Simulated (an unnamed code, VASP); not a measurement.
This is a calculation of Bi2Te3 for the unnamed code.

Contents of input.yaml:

```yaml
crystal:
  lattice:
    - [2.1633612316, 1.2490171894, 10.0282759508]
    - [-2.1633612316, 1.2490171894, 10.0282759508]
    - [0.0, -2.4980343789, 10.0282759508]
  atoms:
    - { symbol: Bi, position: [0.6, 0.6, 0.6] }
    - { symbol: Bi, position: [0.4, 0.4, 0.4] }
    - { symbol: Te, position: [0.7905, 0.7905, 0.7905] }
    - { symbol: Te, position: [0.2095, 0.2095, 0.2095] }
    - { symbol: Te, position: [0.0, 0.0, 0.0] }
hamiltonian:
  xc: pbe
  pseudopotentials: { kind: paw }
  dispersion: d4
kpoints:
  mp_grid: { grid: [7, 7, 7] }
scf:
  occupations: { method: fermi_dirac, width: 0.05 }
output:
  forces: true
  stress: true
  eigenvalues: true
```

Potentials or basis: unnamed-code PAW.

The run is started by

```sh
$ dft run input.yaml --threads 2 --pin off --max-ram 5120MiB --backend cpu --events-out ev --progress --plain --runs-dir out
```

Task: Set up the same calculation for VASP 6.6.1. Potentials there: VASP PAW PBE potentials, release 64 (Bi_d, Te).

Result: As run (the cutoff follows the program's own potentials):

The input INCAR:

```
SYSTEM = Bi2Te3
ALGO = Normal ; EDIFF = 1E-6
ENCUT = 520 ; GGA = PE
ISIF = 2 ; ISMEAR = -1
IVDW = 13 ; LASPH = .TRUE.
LCHARG = .TRUE. ; LELF = .TRUE.
LREAL = .FALSE. ; LVHAR = .TRUE.
LWAVE = .FALSE. ; NBANDS = 32
NELM = 80 ; PREC = Accurate
SIGMA = 0.05
```

KPOINTS

```
k-points
0
G
  7 7 7
  0 0 0
```

The input POSCAR:

```
Bi2Te3
1.0
    2.1633612316      1.2490171894     10.0282759508
   -2.1633612316      1.2490171894     10.0282759508
    0.0000000000     -2.4980343789     10.0282759508
Bi Te
2 3
Direct
    0.6000000000      0.6000000000      0.6000000000
    0.4000000000      0.4000000000      0.4000000000
    0.7905000000      0.7905000000      0.7905000000
    0.2095000000      0.2095000000      0.2095000000
    0.0000000000      0.0000000000      0.0000000000
```

Potentials or basis: VASP PAW PBE potentials, release 64 (Bi_d, Te).

The run is started by

```sh
$ cat potpaw_PBE.64/Bi_d/POTCAR potpaw_PBE.64/Te/POTCAR > POTCAR
$ mpirun -np 1 vasp_std > vasp.out
```

Both were run:

|  | VASP | unnamed code | unnamed code less VASP |
| --- | --- | --- | --- |
| gap on the k mesh at the Fermi level (eV) | 0.25 | 0.27 | +0.012 |
| least direct gap on the mesh (eV) | 0.25 | 0.27 | +0.012 |
| pressure (GPa) | 1.9 | 2.0 | +0.02 |
| rms of the force components (eV/Å) | 0.090 | 0.084 | -0.0055 |

Atom by atom the forces differ by 0.006 eV/Å (rms over components). VASP's potentials hold 48 valence electrons a cell and the unnamed code's 78, so a difference there can come from the potentials and not from the codes.

Spin-orbit coupling is off throughout. Noted on the unnamed code's run: odd divisions of the mesh miss points on the zone boundary, where band edges often lie, so the gap on the mesh can be too wide.

Cost of the runs:

|  | unnamed code | VASP |
| --- | --- | --- |
| wall time | 13 s | not given |
| run on | 2 threads | 1 core |
| processor | Arm Neoverse V1 | AMD EPYC 7R13 (Zen 3) |
| launch command | `dft run input.yaml --threads 2 --pin off --max-ram 5120MiB --backend cpu --events-out ev --progress --plain --runs-dir out` | `mpirun -np 1 vasp_std > vasp.out` |

Each time is that of a single run on a shared host, so it is rough. A time includes anything else that the run computed. The unnamed code was a development build.
